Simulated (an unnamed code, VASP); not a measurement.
Two plane-wave programs on YN

```
CELL_PARAMETERS angstrom
0.00000 2.40996 2.40996
2.40996 0.00000 2.40996
2.40996 2.40996 0.00000
ATOMIC_POSITIONS crystal
Y 0.00000 0.00000 0.00000
N 0.50000 0.50000 0.50000
```

Alike in both runs: functional LDA; k mesh 16 × 16 × 16; occupations gaussian, width 0.1 eV; no spin polarisation.

The unnamed code relaxed the structure, and its values are those at the end. VASP's run is a single point on that final structure, the one shown.

|  | VASP | unnamed code |
| --- | --- | --- |
| version | VASP 6.6.1 | unnamed code |
| potentials or method | VASP PAW LDA potentials, release 64 (Y_sv, N), cutoff 600 eV | scalar-relativistic, plane waves, PAW |
| valence electrons in the cell | 16 | 16 |

VASP gave:

```
pressure (GPa) : 0.1
```

Q: Estimate the unnamed code's values.

A: Pressure (GPa): 0.0.

LDA's correlation is that of Perdew and Zunger in VASP and of Perdew and Wang (1992) in the unnamed code.

Run times:

- unnamed code: 4.1 s of wall time on 2 threads of an AMD EPYC 7R13 (Zen 3), started by `dft run input.yaml --threads 2 --pin off --max-ram 22528MiB --backend cpu --events-out ev --progress --plain --runs-dir out`.

Each run was timed once on a host shared with other jobs, which can slow it. The unnamed code's time covers its whole relaxation, of 4 steps. The unnamed code was a development build.
